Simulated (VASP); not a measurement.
# HfC5 (P6/mmm) in VASP: further runs

The runs below take HfC5 through relaxation of cell and atoms, with PBE.

All numbers are computed with VASP 6.6.1; they aren't measurements. Logs are shortened: lines on timing, memory, paths and dates and some standing lists are left out, and cuts for length are marked.

## 1. The cell of the first run

The structure is hexagonal, space group P6/mmm (No. 191). Conventional cell: a = 3.747 Å, b = 3.747 Å, c = 7.873 Å, α = 90.00°, β = 90.00°, γ = 120.00°. Within 2.6 Å of Hf (site symmetry 6/mmm) lie 2 C at 1.96 Å. Within 2.6 Å of C (site symmetry 6mm) lie 1 Hf at 1.96 Å and 1 C at 1.97 Å. Within 2.6 Å of C (site symmetry 6/mmm) lie 8 C at 1.97 to 2.16 Å. C (site symmetry -6m2) has 12 C at 2.16 to 2.93 Å within 3.0 Å.

The cell was generated, and may not be a known phase.

## 2. Relaxation of cell and atoms, PBE

The input, INCAR:

```
SYSTEM = HfC5
  PREC = Accurate
  ENCUT = 600
  EDIFF = 1E-7
  ISMEAR = 0
  SIGMA = 0.2
  LREAL = .False.
  LASPH = .True.
  NELM = 120
  ALGO = Normal
  ISIF = 3
  LWAVE = .False.
  LCHARG = .False.
  GGA = PE
  IBRION = 2
  NSW = 36
  EDIFFG = -0.08
  GGA_COMPAT = .False.
  NELMIN = 4
```

The input, KPOINTS:

```
Automatic mesh
0
Gamma
  5 5 2
  0 0 0
```

The input, POSCAR:

```
HfC5
1.0
    3.7467220000      0.0000000000      0.0000000000
   -1.8733610000      3.2447564300      0.0000000000
    0.0000000000      0.0000000000      7.8725735600
Hf C
1 5
Direct
    0.0000000000      0.0000000000      0.0000000000
    0.0000000000      0.0000000000      0.2492654300
    0.0000000000      0.0000000000      0.7507345700
    0.0000000000      0.0000000000      0.5000000000
    0.3333333300      0.6666666700      0.5000000000
    0.6666666700      0.3333333300      0.5000000000
```

Potentials or basis: VASP PAW PBE potentials, release 64 (Hf_pv, C).

Started as:

```sh
$ cat potpaw_PBE.64/Hf_pv/POTCAR potpaw_PBE.64/C/POTCAR > POTCAR
$ mpirun -np 1 vasp_std > vasp.out
```

OUTCAR:

```text
SYSTEM = HfC5
   PREC = Accurate
   ENCUT = 600
   EDIFF = 1E-7
   ISMEAR = 0
   LREAL = .False.
   LASPH = .True.
   NELM = 120
   ISIF = 3
   GGA = PE
   IBRION = 2
   NSW = 36
   EDIFFG = -0.08
   NELMIN = 4

 ion  position               nearest neighbor table
   1  0.000  0.000  0.000-   2 1.96   3 1.96
   2  0.000  0.000  0.249-   1 1.96   4 1.97
   3  0.000  0.000  0.751-   1 1.96   4 1.97
   4  0.000  0.000  0.500-   2 1.97   3 1.97
   5  0.333  0.667  0.500-
   6  0.667  0.333  0.500-

  LATTYP: Found a hexagonal cell.
 ALAT       =     3.7467220000
 C/A-ratio  =     2.1011896693

  Lattice vectors:

 A1 = (   3.7467220000,   0.0000000000,   0.0000000000)
 A2 = (  -1.8733610000,   3.2447564300,   0.0000000000)
 A3 = (   0.0000000000,   0.0000000000,   7.8725735600)

Analysis of symmetry for initial positions (statically):
=====================================================================
 Subroutine PRICEL returns:
 Original cell was already a primitive cell.

 Routine SETGRP: Setting up the symmetry group for a
 hexagonal supercell.

 Subroutine GETGRP returns: Found 24 space group operations
 (whereof 24 operations were pure point group operations)
 out of a pool of 24 trial point group operations.

The static configuration has the point symmetry D_6h.

Analysis of symmetry for dynamics (positions and initial velocities):
=====================================================================
 Subroutine PRICEL returns:
 Original cell was already a primitive cell.

 Routine SETGRP: Setting up the symmetry group for a
 hexagonal supercell.

 Subroutine GETGRP returns: Found 24 space group operations
 (whereof 24 operations were pure point group operations)
 out of a pool of 24 trial point group operations.

The dynamic configuration has the point symmetry D_6h.

 Subroutine INISYM returns: Found 24 space group operations
 (whereof 24 operations are pure point group operations),
 and found     1 'primitive' translations

----------------------------------------------------------------------------------------

                                     Primitive cell

  volume of cell :      95.7085

  direct lattice vectors                    reciprocal lattice vectors
     3.746722000  0.000000000  0.000000000     0.266899973  0.154094771  0.000000000
    -1.873361000  3.244756430  0.000000000     0.000000000  0.308189543  0.000000000
     0.000000000  0.000000000  7.872573560     0.000000000  0.000000000  0.127023265

  length of vectors
     3.746722000  3.746721997  7.872573560     0.308189542  0.308189543  0.127023265

  position of ions in fractional coordinates (direct lattice)
     0.000000000  0.000000000  0.000000000
     0.000000000  0.000000000  0.249265430
     0.000000000  0.000000000  0.750734570
[... 56 lines left out ...]
   ions per type =               1   5
   NGX,Y,Z   is equivalent  to a cutoff of  13.31, 13.31, 13.51 a.u.
   NGXF,Y,Z  is equivalent  to a cutoff of  26.62, 26.62, 27.03 a.u.
 SYSTEM =  HfC5
   PREC   = accura    normal or accurate (medium, high low for compatibility)
   ISTART =      0    job   : 0-new  1-cont  2-samecut
   ICHARG =      2    charge: 1-file 2-atom 10-const
   ISPIN  =      1    spin polarized calculation?
   LNONCOLLINEAR =      F non collinear calculations
   LSORBIT =      F    spin-orbit coupling
   LASPH  =      T    aspherical Exc in radial PAW
   ENCUT  =  600.0 eV  44.10 Ry    6.64 a.u.   7.48  7.48 15.72*2*pi/ulx,y,z
   NELM   =    120;   NELMIN=  4; NELMDL= -5     # of ELM steps
   EDIFF  = 0.1E-06   stopping-criterion for ELM
   LREAL  =      F    real-space projection
   EDIFFG = -.8E-01   stopping-criterion for IOM
   NSW    =     36    number of steps for IOM
   IBRION =      2    ionic relax: 0-MD 1-quasi-New 2-CG
   NFREE  =      1    steps in history (QN), initial steepest desc. (CG)
   ISIF   =      3    stress and relaxation
   ISYM   =      2    0-nonsym 1-usesym 2-fastsym
   POTIM  = 0.5000    time-step for ionic-motion
   TEBEG  =    0.0;   TEEND  =   0.0 temperature during run
   PSTRESS=    0.0 pullay stress
   NELECT =      30.0000    total number of electrons
   NUPDOWN=      -1.0000    fix difference up-down
   EMIN   =  10.00;   EMAX   =-10.00  energy-range for DOS
   EFERMI =   0.00;   METHOD = LEGACY
   ISMEAR =     0;   SIGMA  =   0.20  broadening in eV -4-tet -1-fermi 0-gaus
   EFERMI_NEDOS =   21; number of points for ismear=-14 and -15
   IALGO  =     38    algorithm
   IMIX   =      4    mixing-type and parameters
     AMIX     =   0.40;   BMIX     =  1.00
     AMIX_MAG =   1.60;   BMIX_MAG =  1.00
  volume/ion in A,a.u.               =      15.95       107.65
  Fermi-wavevector in a.u.,A,eV,Ry     =   1.112069  2.101506 16.826297  1.236698
  Thomas-Fermi vector in A             =   2.248639
   LORBIT       =      0    0 simple, 1 ext, 2 COOP (PROOUT), +10 PAW based schemes
   GGA     = PE    functional components
   LHFCALC =     F    Hartree Fock is set to
   AEXX    =    0.0000 exact exchange contribution
   IVDW    =     0    specifies the selected vdW correction
   LEPSILON=     F    determine dielectric tensor
   LRPA    =     F    only Hartree local field effects (RPA)
 conjugate gradient relaxation of ions
 non-spin polarized calculation
 Gauss-broadening in eV      SIGMA  =   0.20
  energy-cutoff  :      600.00
  volume of cell :       95.71
 maximum number of plane-waves:      3253
 NGX is ok and might be reduce to    30

--------------------------------------- Ionic step        1  -------------------------------------------

 number of electron      29.9999999 magnetization

 Free energy of the ion-electron system (eV)
  ---------------------------------------------------
  ext. energy  EPLUGINS =         0.00000000
  ---------------------------------------------------
  free energy    TOTEN  =       -32.87270352 eV

  energy without entropy =      -32.79163452  energy(sigma->0) =      -32.83216902

 E-fermi :   1.6479     XC(G=0):  -9.5355

 val. band max:        1.6218584027   @ k =   0.4000   0.0000   0.0000
 cond. band min:       1.6872024518   @ k =   0.4000   0.2000   0.0000
 fundamental gap:      0.0653440492
 Fermi energy:         1.6479444148
[... 549 lines left out ...]
      6      -8.8565      2.00000
[... 11 lines left out ...]
     18       4.8706      0.00000
     19       6.1641      0.00000

[... ionic steps 4 to 12 ...]

--------------------------------------- Ionic step       13  -------------------------------------------

 number of electron      30.0000002 magnetization

------------------------ aborting loop because EDIFF is reached ----------------------------------------
[... 75 lines left out ...]
--------------------------------------- Ionic step       15  -------------------------------------------

 number of electron      30.0000002 magnetization

 Free energy of the ion-electron system (eV)
  ---------------------------------------------------
  ext. energy  EPLUGINS =         0.00000000
  ---------------------------------------------------
  free energy    TOTEN  =       -38.80946292 eV

  energy without entropy =      -38.74028444  energy(sigma->0) =      -38.77487368

 E-fermi :   3.4047     XC(G=0): -10.1760

 val. band max:        3.2926865356   @ k =   0.4000   0.0000   0.5000
 cond. band min:       3.4491868937   @ k =   0.2000   0.2000   0.0000
 fundamental gap:      0.1565003581
 Fermi energy:         3.4046563120
[... 251 lines left out ...]
  FREE ENERGIE OF THE ION-ELECTRON SYSTEM (eV)
  ---------------------------------------------------
  free  energy   TOTEN  =       -38.8094629177 eV

  energy  without entropy=      -38.7402844385  energy(sigma->0) =      -38.77487368

 reached required accuracy - stopping structural energy minimisation
```

CONTCAR:

```text
HfC5
   1.00000000000000
     3.6406959219625024   -0.0000000000000000    0.0000000000000000
    -1.8203479609812512    3.1529351534461871   -0.0000000000000000
     0.0000000000000000   -0.0000000000000000    7.0234992456732099
  Hf              C
     1     5
Direct
     0.0000000000000000    0.0000000000000000    0.0000000000000000
     0.0000000000000000    0.0000000000000000    0.3089028316553259
     0.0000000000000000    0.0000000000000000    0.6910971683446739
     0.0000000000000000    0.0000000000000000    0.5000000000000000
     0.3333333300000021    0.6666666699999979    0.5000000000000000
     0.6666666699999979    0.3333333300000021    0.5000000000000000

  0.00000000E+00  0.00000000E+00  0.00000000E+00
  0.00000000E+00  0.00000000E+00  0.00000000E+00
  0.00000000E+00  0.00000000E+00  0.00000000E+00
  0.00000000E+00  0.00000000E+00  0.00000000E+00
  0.00000000E+00  0.00000000E+00  0.00000000E+00
  0.00000000E+00  0.00000000E+00  0.00000000E+00
```

It took 8.6 min on 1 thread of Intel Xeon (Emerald Rapids), shared host; peak memory 0.26 GiB.

Results:

* Free energy: -38.8095 eV
* Relaxed volume: 13.44 Å³/atom
* Relaxed cell: a = 3.641 Å, b = 3.641 Å, c = 7.023 Å, α = 90.00°, β = 90.00°, γ = 120.00°
* Space group after relaxing (to 0.1 Å): P6/mmm (No. 191)
* Energy gained by relaxing: 989.5 meV/atom
* Ionic steps: 15
* Pressure after relaxing: 0.2 GPa
* Largest force after relaxing: 0.029 eV/Å
* Band gap on the k mesh: zero (bands 15 and 16 overlap by 0.66 eV)

Forces in eV/Å, atoms in the order of the input:
```
Hf   0.000  0.000  0.000
C    0.000  0.000  0.029
C    0.000  0.000 -0.029
C    0.000  0.000  0.000
C    0.000  0.000  0.000
C    0.000  0.000  0.000
```

The path:
| step | energy change (eV) | largest force (eV/Å) | pressure (GPa) | volume (Å³) |
| --- | --- | --- | --- | --- |
| 1 | 0.0000 | 5.2008 | -14.84 | 95.71 |
| 2 | -4.1295 | 4.6011 | -10.59 | 76.65 |
| 3 | -4.6969 | 2.7367 | 23.30 | 62.67 |
| 4 | -5.0880 | 2.8760 | 0.25 | 69.53 |
| 5 | -5.1646 | 0.9070 | 8.92 | 66.32 |
| 6 | -5.1797 | 1.4886 | 6.46 | 67.12 |
| 7 | -5.2091 | 4.8933 | 18.90 | 69.75 |
| 8 | -5.4172 | 1.1986 | 11.93 | 68.60 |
| 9 | -5.7814 | 0.9671 | 4.58 | 74.95 |
| 10 | -5.8640 | 1.1708 | -2.92 | 83.67 |
| 11 | -5.8862 | 1.0537 | -0.90 | 80.91 |
| 12 | -5.9320 | 0.5137 | -0.77 | 80.86 |
| 13 | -5.9336 | 0.2642 | -0.84 | 80.87 |
| 14 | -5.9312 | 0.2994 | 1.63 | 80.30 |
| 15 | -5.9368 | 0.0293 | 0.21 | 80.62 |

Final structure:
```cif
data_structure
_symmetry_space_group_name_H-M 'P 1'
_symmetry_Int_Tables_number 1
_cell_length_a 3.6407
_cell_length_b 3.6407
_cell_length_c 7.0235
_cell_angle_alpha 90.000
_cell_angle_beta 90.000
_cell_angle_gamma 120.000
_cell_volume 80.62
loop_
_atom_site_label
_atom_site_type_symbol
_atom_site_fract_x
_atom_site_fract_y
_atom_site_fract_z
_atom_site_occupancy
Hf1 Hf 0.00000 0.00000 0.00000 1
C1 C 0.00000 0.00000 0.30890 1
C2 C 0.00000 0.00000 0.69110 1
C3 C 0.00000 0.00000 0.50000 1
C4 C 0.33333 0.66667 0.50000 1
C5 C 0.66667 0.33333 0.50000 1
```

Levels at points of the mesh, in eV from the Fermi level:
```csv
k point,band 13,band 14,band 15,band 16,band 17,band 18
"(0.00, 0.00, 0.00)",-3.44,-3.01,-1.11,-0.47,-0.47,1.29
"(0.00, 0.00, 0.50)",-3.44,-2.96,-1.43,0.27,0.27,1.28
```

Caveat: the k points lie up to 0.45 Å⁻¹ apart in the final cell, too coarse for converged energies and pressures of a metal; the volume moved by over 15 % at a fixed basis, so the end points are rough; spin-orbit coupling is left out, which moves the levels of the heavy elements.

(Continued in part 2 of 2.)

The gap in the log of VASP goes by the Fermi energy; the results here count the filled bands.